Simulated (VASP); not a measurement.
# GaPt16 in VASP: notebook, part 2 of 2

VASP 6.6.1.

## (3) Relaxation of the atoms, PBE

Input file INCAR:

```
SYSTEM = GaPt16
ALGO = Normal
EDIFF = 1E-6
EDIFFG = -0.08
ENCUT = 520
GGA = PE
IBRION = 2
ISIF = 2
ISMEAR = -1
LASPH = .TRUE.
LCHARG = .FALSE.
LREAL = Auto
LUSENCCL = .FALSE.
LWAVE = .FALSE.
NELM = 80
NSW = 45
PREC = Accurate
SIGMA = 0.1
```

Input file KPOINTS:

```
k-points
0
G
  2 3 1
  0 0 0
```

Input file POSCAR:

```
GaPt16
1.0
    7.8400000000      0.0000000000      0.0000000000
    0.0000000000      5.5437170000      0.0000000000
    0.0000000000      0.0000000000     16.1577880000
Pt Ga
16 1
Selective dynamics
Direct
    0.2500000000      0.2500000000      0.0618897000  F F F
    0.7500000000      0.2500000000      0.0618897000  F F F
    0.2500000000      0.7500000000      0.0618897000  F F F
    0.7500000000      0.7500000000      0.0618897000  F F F
    0.0000000000      0.0000000000      0.1476644000  T T T
    0.5000000000      0.0000000000      0.1476644000  T T T
    0.0000000000      0.5000000000      0.1476644000  T T T
    0.5000000000      0.5000000000      0.1476644000  T T T
    0.2500000000      0.2500000000      0.2334390000  T T T
    0.7500000000      0.2500000000      0.2334390000  T T T
    0.2500000000      0.7500000000      0.2334390000  T T T
    0.7500000000      0.7500000000      0.2334390000  T T T
    0.0000000000      0.0000000000      0.3192137000  T T T
    0.5000000000      0.0000000000      0.3192137000  T T T
    0.0000000000      0.5000000000      0.3192137000  T T T
    0.5000000000      0.5000000000      0.3192137000  T T T
    0.3308454000      0.8479028000      0.4504198000  T T T
```

Potentials or basis: VASP PAW PBE potentials, release 64 (Pt, Ga_d).

Launch:

```sh
> cat potpaw_PBE.64/Pt/POTCAR potpaw_PBE.64/Ga_d/POTCAR > POTCAR
> mpirun -np 1 vasp_std > vasp.out
```

OUTCAR:

```text
SYSTEM = GaPt16
   EDIFF = 1E-6
   EDIFFG = -0.08
   ENCUT = 520
   GGA = PE
   IBRION = 2
   ISIF = 2
   ISMEAR = -1
   LASPH = .TRUE.
   LREAL = Auto
   NELM = 80
   NSW = 45
   PREC = Accurate

 ion  position               nearest neighbor table
   1  0.250  0.250  0.062-   9 2.77   3 2.77   3 2.77   7 2.77   8 2.77   5 2.77   6 2.77
   2  0.750  0.250  0.062-  10 2.77   4 2.77   4 2.77   7 2.77   8 2.77   5 2.77   6 2.77
   3  0.250  0.750  0.062-  11 2.77   1 2.77   1 2.77   7 2.77   8 2.77   5 2.77   6 2.77
   4  0.750  0.750  0.062-  12 2.77   2 2.77   2 2.77   7 2.77   8 2.77   5 2.77   6 2.77
   5  0.000  0.000  0.148-  13 2.77  10 2.77  11 2.77  12 2.77   9 2.77   7 2.77   7 2.77   4 2.77
                             1 2.77   2 2.77   3 2.77
   6  0.500  0.000  0.148-  14 2.77  10 2.77  11 2.77  12 2.77   9 2.77   8 2.77   8 2.77   4 2.77
                             1 2.77   2 2.77   3 2.77
   7  0.000  0.500  0.148-  15 2.77  10 2.77  11 2.77  12 2.77   9 2.77   5 2.77   5 2.77   4 2.77
                             1 2.77   2 2.77   3 2.77
   8  0.500  0.500  0.148-  16 2.77  10 2.77  11 2.77  12 2.77   9 2.77   6 2.77   6 2.77   4 2.77
                             1 2.77   2 2.77   3 2.77
   9  0.250  0.250  0.233-   1 2.77   5 2.77   6 2.77   7 2.77   8 2.77  11 2.77  11 2.77  14 2.77
                            15 2.77  16 2.77  13 2.77
  10  0.750  0.250  0.233-   2 2.77   5 2.77   6 2.77   7 2.77   8 2.77  12 2.77  12 2.77  14 2.77
                            15 2.77  16 2.77  13 2.77
  11  0.250  0.750  0.233-   3 2.77   5 2.77   6 2.77   7 2.77   8 2.77   9 2.77   9 2.77  14 2.77
[... 6 lines left out ...]
  15  0.000  0.500  0.319-   7 2.77  13 2.77  13 2.77  11 2.77  12 2.77   9 2.77  10 2.77
[... 370 lines left out ...]
------------------------ aborting loop because EDIFF is reached ----------------------------------------
[... 97 lines left out ...]
--------------------------------------- Ionic step       25  -------------------------------------------

 number of electron     173.0000020 magnetization

 Free energy of the ion-electron system (eV)
  ---------------------------------------------------
  ext. energy  EPLUGINS =         0.00000000
  ---------------------------------------------------
  free energy    TOTEN  =       -93.00798150 eV

  energy without entropy =      -92.19147729  energy(sigma->0) =      -92.59972939

 E-fermi :   0.5733     XC(G=0):  -6.1550

 val. band max:        0.5565907685   @ k =   0.0000   0.3333   0.0000
 cond. band min:       0.5774819175   @ k =   0.0000   0.0000   0.0000
 fundamental gap:      0.0208911491
 Fermi energy:         0.5733421037

 k-point     1 :       0.0000    0.0000    0.0000
  band No.  band energies     occupation
      1     -13.8920      2.00000
      2     -13.8614      2.00000
      3     -13.8524      2.00000
      4     -13.8119      2.00000
      5     -13.7725      2.00000
      6      -8.2773      2.00000
[... 393 lines left out ...]
     97       3.0662      0.00000
     98       3.1587      0.00000
 [bands above 98 left out]

------------------------ aborting loop because EDIFF is reached ----------------------------------------

  FORCE on cell =-STRESS in cart. coord.  units (eV):
  Direction    XX          YY          ZZ          XY          YZ          ZX
  --------------------------------------------------------------------------------------
  -------------------------------------------------------------------------------------
  Total      -12.0400937    -17.1563194      0.1935826      0.0854923     -0.4395583     -0.7216682
  in kB      -27.4689101    -39.1413395      0.4416497      0.1950467     -1.0028317     -1.6464521
  external PRESSURE =     -22.0562000 kB  Pullay stress =       0.0000000 kB
[... 32 lines left out ...]
  FREE ENERGIE OF THE ION-ELECTRON SYSTEM (eV)
  ---------------------------------------------------
  free  energy   TOTEN  =       -93.0079814985 eV

  energy  without entropy=      -92.1914772870  energy(sigma->0) =      -92.59972939

 reached required accuracy - stopping structural energy minimisation
```

OSZICAR:

```text
N       E                     dE             d eps       ncg     rms          rms(c)
DAV:   1     0.127626662535E+04    0.12763E+04   -0.74408E+04   832   0.152E+03
DAV:   2     0.327674666524E+02   -0.12435E+04   -0.11736E+04   960   0.318E+02
DAV:   3    -0.873462149566E+02   -0.12011E+03   -0.10805E+03   970   0.961E+01
[... 479 lines left out ...]
DAV:   7    -0.930079946424E+02    0.62708E-04   -0.23004E-04   947   0.871E-02    0.302E-02
DAV:   8    -0.930079889515E+02    0.56909E-05   -0.42334E-05   930   0.343E-02    0.192E-02
DAV:   9    -0.930079834427E+02    0.55089E-05   -0.10397E-05   889   0.156E-02    0.102E-02
DAV:  10    -0.930079820533E+02    0.13894E-05   -0.39437E-06   730   0.852E-03    0.627E-03
DAV:  11    -0.930079814985E+02    0.55481E-06   -0.29979E-06   554   0.608E-03
  25 F= -.93007981E+02 E0= -.92599729E+02  d E =-.377474E-02
```

CONTCAR:

```text
GaPt16
    1.000000000000000
     7.8399999999999999    0.0000000000000000    0.0000000000000000
     0.0000000000000000    5.5437170000000000    0.0000000000000000
     0.0000000000000000    0.0000000000000000   16.1577880000000000
  Pt              Ga
    16     1
Selective dynamics
Direct
[... 15 lines left out ...]
     0.5004937539554104    0.5084675248599084    0.3198510368681991   T   T   T
     0.2552403712302495    0.7688936733124787    0.3881030343089303   T   T   T

  0.00000000E+00  0.00000000E+00  0.00000000E+00
  0.00000000E+00  0.00000000E+00  0.00000000E+00
  0.00000000E+00  0.00000000E+00  0.00000000E+00
  0.00000000E+00  0.00000000E+00  0.00000000E+00
  0.00000000E+00  0.00000000E+00  0.00000000E+00
  0.00000000E+00  0.00000000E+00  0.00000000E+00
[... 9 lines left out ...]
  0.00000000E+00  0.00000000E+00  0.00000000E+00
  0.00000000E+00  0.00000000E+00  0.00000000E+00
```

Wall time 46 min (1 × NVIDIA H100 80GB with 1 thread of AMD EPYC 7R13 (Zen 3), shared host); peak memory 1.6 GiB.

What came out:

```yaml
Free_energy: -93.0080 eV
Energy_gained_by_relaxing: 90.6 meV/atom
Ionic_steps: 25
Band_gap_on_the_k_mesh: zero (an odd number of electrons rules out a gap without spin polarisation)
```

Step by step:
| step | energy change (eV) | largest force on free atoms (eV/Å) | pressure (GPa) |
| --- | --- | --- | --- |
| 1 | 0.0000 | 1.3126 | -2.32 |
| 2 | -0.3692 | 1.0801 | -2.76 |
| 3 | -0.5044 | 0.7485 | -2.94 |
| 4 | -0.5048 | 0.7315 | -2.95 |
| 5 | -0.5582 | 0.7586 | -2.91 |
| 6 | -0.6402 | 0.8532 | -2.69 |
| 7 | -0.6677 | 0.8549 | -2.66 |
| 8 | -0.7469 | 0.8764 | -2.56 |
| 9 | -0.8804 | 0.9497 | -2.31 |
| 10 | -0.8641 | 1.9180 | -1.41 |
| 11 | -0.9379 | 1.0619 | -2.05 |
| 12 | -0.9448 | 1.1998 | -1.89 |
| 13 | -1.0279 | 1.3363 | -1.82 |
| 14 | -1.1100 | 1.8442 | -1.53 |
| 15 | -1.2769 | 1.2750 | -1.66 |
| 16 | -1.3327 | 0.9748 | -1.66 |
| 17 | -1.4174 | 0.5725 | -1.83 |
| 18 | -1.4572 | 0.6685 | -1.99 |
| 19 | -1.4981 | 0.3087 | -2.04 |
| 20 | -1.5148 | 0.2256 | -2.07 |
| 21 | -1.5266 | 0.1417 | -2.10 |
| 22 | -1.5288 | 0.1202 | -2.12 |
| 23 | -1.5335 | 0.1063 | -2.14 |
| 24 | -1.5359 | 0.1007 | -2.17 |
| 25 | -1.5397 | 0.0704 | -2.21 |

Final structure:
```
CELL_PARAMETERS angstrom
7.84000 0.00000 0.00000
0.00000 5.54372 0.00000
0.00000 0.00000 16.15779
ATOMIC_POSITIONS crystal
Pt 0.25000 0.25000 0.06189
Pt 0.75000 0.25000 0.06189
Pt 0.25000 0.75000 0.06189
Pt 0.75000 0.75000 0.06189
Pt 0.99936 0.00209 0.14027
Pt 0.50300 0.00225 0.14008
Pt 0.99945 0.50159 0.14037
Pt 0.50261 0.50092 0.13963
Pt 0.25440 0.25573 0.23585
Pt 0.75496 0.25860 0.24018
Pt 0.25426 0.75573 0.23066
Pt 0.75467 0.75759 0.24013
Pt 0.00852 0.00961 0.32037
Pt 0.50260 0.00926 0.32002
Pt 0.01044 0.50844 0.32079
Pt 0.50049 0.50847 0.31985
Ga 0.25524 0.76889 0.38810
```

Caveat: the k points lie up to 0.40 Å⁻¹ apart, too coarse for converged energies and pressures of a metal; there is no dipole correction, which matters where the two faces differ; spin-orbit coupling is left out, which moves the levels of the heavy elements.

The gap in the log of VASP goes by the Fermi energy; the results here count the filled bands.